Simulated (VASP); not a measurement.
# CsB5 (P6/mmm) in VASP: single point with PBE

Aim: the single point of CsB5 with PBE.

Program: VASP 6.6.1. These are calculated values, not measurements. Logs are shortened: lines on timing, memory, paths and dates and some standing lists are left out, and cuts for length are marked.

**1. The cell of the first run**

Symmetry: P6/mmm, No. 191, hexagonal system. Conventional cell: a = 5.147 Å, b = 5.147 Å, c = 2.880 Å, α = 90.00°, β = 90.00°, γ = 120.00°. Within 3.8 Å of Cs (site symmetry 6/mmm) lie 2 Cs at 2.88 Å and 18 B at 2.95 to 2.97 Å. Within 2.7 Å of B (site symmetry mmm) lie 8 B at 2.07 to 2.57 Å. Within 2.7 Å of B (site symmetry -6m2) lie 6 B at 2.07 Å.

The cell was generated, and may not be a known phase.

**2. Single point, PBE**

File INCAR:

```
SYSTEM = CsB5
PREC     = Accurate       ! precision mode
ENCUT    = 500            ! plane-wave cutoff, eV
EDIFF    = 1E-6           ! SCF threshold, eV
ISMEAR   = 0              ! smearing method
SIGMA    = 0.1            ! smearing width, eV
LREAL    = .FALSE.        ! projectors in reciprocal space
LASPH    = .TRUE.         ! aspherical terms in the spheres
NELM     = 120            ! most SCF steps
ALGO     = Normal         ! electronic algorithm
ISIF     = 2              ! what is computed and relaxed
LWAVE    = .FALSE.        ! write WAVECAR
LCHARG   = .FALSE.        ! write CHGCAR
GGA      = PE             ! functional
NBANDS   = 21             ! bands
GGA_COMPAT= .FALSE.
```

File KPOINTS:

```
regular mesh
0
G
  9 9 14
  0 0 0
```

File POSCAR:

```
CsB5
1.0
    5.1469664956      0.0000000000      0.0000000000
   -2.5734832478      4.4574037376      0.0000000000
    0.0000000000      0.0000000000      2.8796415769
Cs B
1 5
Direct
    0.0000000000      0.0000000000      0.0000000000
    0.5000000000      0.0000000000      0.5000000000
    0.5000000000      0.5000000000      0.5000000000
    0.0000000000      0.5000000000      0.5000000000
    0.3333333333      0.6666666667      0.0000000000
    0.6666666667      0.3333333333      0.0000000000
```

Potentials or basis: VASP PAW PBE potentials, release 64 (Cs_sv, B).

Command:

```
$ cat potpaw_PBE.64/Cs_sv/POTCAR potpaw_PBE.64/B/POTCAR > POTCAR
$ mpirun -np 1 vasp_std > vasp.out
```

OUTCAR:

```text
SYSTEM = CsB5
   PREC = Accurate
   ENCUT = 500
   EDIFF = 1E-6
   ISMEAR = 0
   LREAL = .FALSE.
   LASPH = .TRUE.
   NELM = 120
   ISIF = 2
   GGA = PE

 ion  position               nearest neighbor table
   1  0.000  0.000  0.000-
   2  0.500  0.000  0.500-   5 2.07   6 2.07   5 2.07   6 2.07
   3  0.500  0.500  0.500-   5 2.07   6 2.07   5 2.07   6 2.07
   4  0.000  0.500  0.500-   5 2.07   6 2.07   5 2.07   6 2.07
   5  0.333  0.667  0.000-   2 2.07   2 2.07   4 2.07   4 2.07   3 2.07   3 2.07
   6  0.667  0.333  0.000-   2 2.07   2 2.07   4 2.07   4 2.07   3 2.07   3 2.07

  LATTYP: Found a hexagonal cell.
 ALAT       =     5.1469664956
 C/A-ratio  =     0.5594832567

  Lattice vectors:

 A1 = (   5.1469664956,   0.0000000000,   0.0000000000)
 A2 = (  -2.5734832478,   4.4574037376,   0.0000000000)
 A3 = (   0.0000000000,   0.0000000000,   2.8796415769)

Analysis of symmetry for initial positions (statically):
=====================================================================
 Subroutine PRICEL returns:
 Original cell was already a primitive cell.

 Routine SETGRP: Setting up the symmetry group for a
 hexagonal supercell.

 Subroutine GETGRP returns: Found 24 space group operations
 (whereof 24 operations were pure point group operations)
 out of a pool of 24 trial point group operations.

The static configuration has the point symmetry D_6h.

Analysis of symmetry for dynamics (positions and initial velocities):
=====================================================================
 Subroutine PRICEL returns:
 Original cell was already a primitive cell.

 Routine SETGRP: Setting up the symmetry group for a
 hexagonal supercell.

 Subroutine GETGRP returns: Found 24 space group operations
 (whereof 24 operations were pure point group operations)
 out of a pool of 24 trial point group operations.

The dynamic configuration has the point symmetry D_6h.

 Subroutine INISYM returns: Found 24 space group operations
 (whereof 24 operations are pure point group operations),
 and found     1 'primitive' translations

----------------------------------------------------------------------------------------

                                     Primitive cell

  volume of cell :      66.0650

  direct lattice vectors                    reciprocal lattice vectors
     5.146966496  0.000000000  0.000000000     0.194289199  0.112172922  0.000000000
    -2.573483248  4.457403738  0.000000000     0.000000000  0.224345843  0.000000000
     0.000000000  0.000000000  2.879641577     0.000000000  0.000000000  0.347265440

  length of vectors
     5.146966496  5.146966496  2.879641577     0.224345843  0.224345843  0.347265440

  position of ions in fractional coordinates (direct lattice)
     0.000000000  0.000000000  0.000000000
     0.500000000  0.000000000  0.500000000
     0.500000000  0.500000000  0.500000000
     0.000000000  0.500000000  0.500000000
     0.333333333  0.666666667  0.000000000
     0.666666667  0.333333333  0.000000000

  ion indices of the primitive-cell ions
   primitive index   ion index
                 1           1
                 2           2
                 3           3
                 4           4
                 5           5
                 6           6

----------------------------------------------------------------------------------------

 KPOINTS: regular mesh

Automatic generation of k-mesh.
 Grid dimensions read from file:
 generate k-points for:    9    9   14

 Generating k-lattice:

  Cartesian coordinates                     Fractional coordinates (reciprocal lattice)
     0.021587689  0.012463658  0.000000000     0.111111111  0.000000000  0.000000000
     0.000000000  0.024927316  0.000000000     0.000000000  0.111111111  0.000000000
     0.000000000  0.000000000  0.024804674     0.000000000  0.000000000  0.071428571

  Length of vectors
     0.024927316  0.024927316  0.024804674

  Shift w.r.t. Gamma in fractional coordinates (k-lattice)
     0.000000000  0.000000000  0.000000000

 Subroutine IBZKPT returns following result:
 ===========================================

 Found     96 irreducible k-points:

 Following reciprocal coordinates:
            Coordinates               Weight
  0.000000  0.000000  0.000000      1.000000
  0.111111  0.000000  0.000000      6.000000
  0.222222  0.000000  0.000000      6.000000
  0.333333  0.000000  0.000000      6.000000
  0.444444  0.000000  0.000000      6.000000
  0.111111  0.111111  0.000000      6.000000
[... 16 lines left out ...]
  0.333333  0.222222  0.071429     24.000000
  0.333333  0.333333  0.071429      4.000000
 [... further k-points ...]
   k-points           NKPTS =     96   k-points in BZ     NKDIM =     96   number of bands    NBANDS=     21
   number of dos      NEDOS =    301   number of ions     NIONS =      6
   total plane-waves  NPLWV =  38400
   dimension x,y,z NGX =    40 NGY =   40 NGZ =   24
   dimension x,y,z NGXF=    80 NGYF=   80 NGZF=   48
   ions per type =               1   5
   NGX,Y,Z   is equivalent  to a cutoff of  12.92, 12.92, 13.86 a.u.
   NGXF,Y,Z  is equivalent  to a cutoff of  25.84, 25.84, 27.71 a.u.
 SYSTEM =  CsB5
   PREC   = accura    normal or accurate (medium, high low for compatibility)
   ISTART =      0    job   : 0-new  1-cont  2-samecut
   ICHARG =      2    charge: 1-file 2-atom 10-const
   ISPIN  =      1    spin polarized calculation?
   LNONCOLLINEAR =      F non collinear calculations
   LSORBIT =      F    spin-orbit coupling
   LASPH  =      T    aspherical Exc in radial PAW
   ENCUT  =  500.0 eV  36.75 Ry    6.06 a.u.   9.38  9.38  5.25*2*pi/ulx,y,z
   NELM   =    120;   NELMIN=  2; NELMDL= -5     # of ELM steps
   EDIFF  = 0.1E-05   stopping-criterion for ELM
   LREAL  =      F    real-space projection
   EDIFFG = 0.1E-04   stopping-criterion for IOM
   NSW    =      0    number of steps for IOM
   IBRION =     -1    ionic relax: 0-MD 1-quasi-New 2-CG
   NFREE  =      0    steps in history (QN), initial steepest desc. (CG)
   ISIF   =      2    stress and relaxation
   ISYM   =      2    0-nonsym 1-usesym 2-fastsym
   POTIM  = 0.5000    time-step for ionic-motion
   TEBEG  =    0.0;   TEEND  =   0.0 temperature during run
   PSTRESS=    0.0 pullay stress
   NELECT =      24.0000    total number of electrons
   NUPDOWN=      -1.0000    fix difference up-down
   EMIN   =  10.00;   EMAX   =-10.00  energy-range for DOS
   EFERMI =   0.00;   METHOD = LEGACY
   ISMEAR =     0;   SIGMA  =   0.10  broadening in eV -4-tet -1-fermi 0-gaus
   EFERMI_NEDOS =   21; number of points for ismear=-14 and -15
   IALGO  =     38    algorithm
   IMIX   =      4    mixing-type and parameters
     AMIX     =   0.40;   BMIX     =  1.00
     AMIX_MAG =   1.60;   BMIX_MAG =  1.00
  volume/ion in A,a.u.               =      11.01        74.30
  Fermi-wavevector in a.u.,A,eV,Ry     =   1.168121  2.207429 18.565254  1.364508
  Thomas-Fermi vector in A             =   2.304612
   LORBIT       =      0    0 simple, 1 ext, 2 COOP (PROOUT), +10 PAW based schemes
   GGA     = PE    functional components
   LHFCALC =     F    Hartree Fock is set to
   AEXX    =    0.0000 exact exchange contribution
   IVDW    =     0    specifies the selected vdW correction
   LEPSILON=     F    determine dielectric tensor
   LRPA    =     F    only Hartree local field effects (RPA)
 non-spin polarized calculation
 Gauss-broadening in eV      SIGMA  =   0.10
  energy-cutoff  :      500.00
  volume of cell :       66.07
 maximum number of plane-waves:      1710
 NGX is ok and might be reduce to    40

 number of electron      24.0000001 magnetization

 Free energy of the ion-electron system (eV)
  ---------------------------------------------------
  ext. energy  EPLUGINS =         0.00000000
  ---------------------------------------------------
  free energy    TOTEN  =       -24.10025790 eV

  energy without entropy =      -24.09208326  energy(sigma->0) =      -24.09617058

 E-fermi :   5.5090     XC(G=0): -11.4917

 val. band max:        5.5021808216   @ k =   0.3333   0.0000   0.5000
 cond. band min:       5.5094222287   @ k =   0.3333   0.2222   0.0000
 fundamental gap:      0.0072414071
 Fermi energy:         5.5089738559

 k-point     1 :       0.0000    0.0000    0.0000
  band No.  band energies     occupation
      1     -16.4990      2.00000
      2      -6.4716      2.00000
      3      -4.2924      2.00000
      4      -4.2924      2.00000
      5      -2.9229      2.00000
      6      -1.6690      2.00000
[... 13 lines left out ...]
     20      13.6847      0.00000
     21      13.6873      0.00000

 k-point     2 :       0.1111    0.0000    0.0000
  band No.  band energies     occupation
      1     -16.4922      2.00000
      2      -6.6193      2.00000
      3      -4.3988      2.00000
      4      -4.1844      2.00000
      5      -3.2427      2.00000
      6      -1.4339      2.00000
[... 13 lines left out ...]
     20      13.5139      0.00000
     21      13.7805      0.00000

 k-point     3 :       0.2222    0.0000    0.0000
  band No.  band energies     occupation
      1     -16.4748      2.00000
      2      -6.9149      2.00000
      3      -4.6204      2.00000
      4      -4.4340      2.00000
      5      -2.9641      2.00000
      6      -0.8412      2.00000
[... 13 lines left out ...]
     20      13.3423      0.00000
     21      13.6648      0.00000
[... 457 lines left out ...]
 k-point    23 :       0.3333    0.2222    0.0714
  band No.  band energies     occupation
      1     -16.3694      2.00000
      2      -7.0506      2.00000
      3      -6.2738      2.00000
      4      -2.9840      2.00000
      5      -1.8993      2.00000
      6      -0.6862      2.00000
[... 13 lines left out ...]
     20      12.9829      0.00000
     21      13.9279      0.00000

 k-point    24 :       0.3333    0.3333    0.0714
  band No.  band energies     occupation
      1     -16.3659      2.00000
      2      -6.7596      2.00000
      3      -6.7596      2.00000
      4      -2.0080      2.00000
      5      -2.0080      2.00000
      6      -1.5900      2.00000
[... 13 lines left out ...]
     20      13.3521      0.00000
     21      13.3521      0.00000

 [... further k-points ...]

------------------------ aborting loop because EDIFF is reached ----------------------------------------

  FORCE on cell =-STRESS in cart. coord.  units (eV):
  Direction    XX          YY          ZZ          XY          YZ          ZX
  --------------------------------------------------------------------------------------
  -------------------------------------------------------------------------------------
  Total        0.3446195      0.3446195      0.6076038      0.0000000      0.0000000     -0.0000000
  in kB        8.3575446      8.3575446     14.7353116      0.0000000      0.0000000     -0.0000000
  external PRESSURE =      10.4834669 kB  Pullay stress =       0.0000000 kB

 VOLUME and BASIS-vectors are now :
 -----------------------------------------------------------------------------
  energy-cutoff  :      500.00
  volume of cell :       66.07
      direct lattice vectors                 reciprocal lattice vectors
     5.146966496  0.000000000  0.000000000     0.194289199  0.112172922  0.000000000
    -2.573483248  4.457403738  0.000000000     0.000000000  0.224345843  0.000000000
     0.000000000  0.000000000  2.879641577     0.000000000  0.000000000  0.347265440

 POSITION                                       TOTAL-FORCE (eV/Angst)
 -----------------------------------------------------------------------------------
      0.00000      0.00000      0.00000        -0.000000      0.000000      0.000000
      2.57348      0.00000      1.43982         0.000000      0.000000      0.000000
      1.28674      2.22870      1.43982         0.000000      0.000000      0.000000
     -1.28674      2.22870      1.43982        -0.000000      0.000000      0.000000
     -0.00000      2.97160      0.00000        -0.000000      0.000000      0.000000
      2.57348      1.48580      0.00000        -0.000000      0.000000     -0.000000
 -----------------------------------------------------------------------------------
    total drift:                                0.000000     -0.000000     -0.000000

  FREE ENERGIE OF THE ION-ELECTRON SYSTEM (eV)
  ---------------------------------------------------
  free  energy   TOTEN  =       -24.1002579041 eV

  energy  without entropy=      -24.0920832586  energy(sigma->0) =      -24.09617058
```

It took 87 s on 1 thread of Intel Xeon (Emerald Rapids), shared host; peak memory 0.26 GiB.

Results:

```
Free energy            : -24.1003 eV
Pressure               : 1.0 GPa
Band gap on the k mesh : zero (bands 12 and 13 overlap by 5.76 eV)
```

Caveat: spin-orbit coupling is left out, which moves the levels of the heavy elements.
